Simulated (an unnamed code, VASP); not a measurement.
Re: VASP beside the unnamed code

```
Re
1.0
     2.79998    0.00000    0.00000
    -1.39999    2.42486    0.00000
     0.00000    0.00000    4.42545
Re
2
Direct
  0.33333 0.66667 0.25000
  0.66667 0.33333 0.75000
```

Alike in both runs: task single point; functional PBE; k mesh 9 × 9 × 4; occupations gaussian, width 0.1 eV; no spin polarisation.

|  | VASP | unnamed code |
| --- | --- | --- |
| version | VASP 6.6.1 | unnamed code |
| potentials or method | VASP PAW PBE potentials, release 64 (Re) | scalar-relativistic, plane waves, PAW |
| plane-wave cutoff (eV) | 520 | 420 |
| valence electrons in the cell | 14 | 30 |

|  | VASP | unnamed code | unnamed code less VASP |
| --- | --- | --- | --- |
| gap on the k mesh at the Fermi level (eV) | none | none | - |
| pressure (GPa) | -2.2 | -1.7 | +0.51 |
| traceless stress, the component that is largest in VASP (GPa) | 7.00 | 7.21 | +0.211 |

A gap of «none» marks a metal or a gap that the smearing closes. VASP's potentials hold 14 valence electrons a cell and the unnamed code's 30, so a difference there can come from the potentials and not from the codes.

Spin-orbit coupling is off throughout.

Cost of the runs:

|  | VASP | unnamed code |
| --- | --- | --- |
| wall time | not given | 0.38 s |
| run on | 1 core | 2 threads |
| processor | Intel Xeon 6975P-C (Granite Rapids) | AMD EPYC 9R45 (Zen 5) |
| launch command | `mpirun -np 1 vasp_std > vasp.out` | `dft run input.yaml --threads 2 --pin off --max-ram 5120MiB --backend cpu --events-out ev --progress --plain --runs-dir out` |

Each time is that of a single run on a host shared with other jobs, which can slow it. A run may also have computed things that aren't shown. The unnamed code was a development build. These times show the scale of the cost.
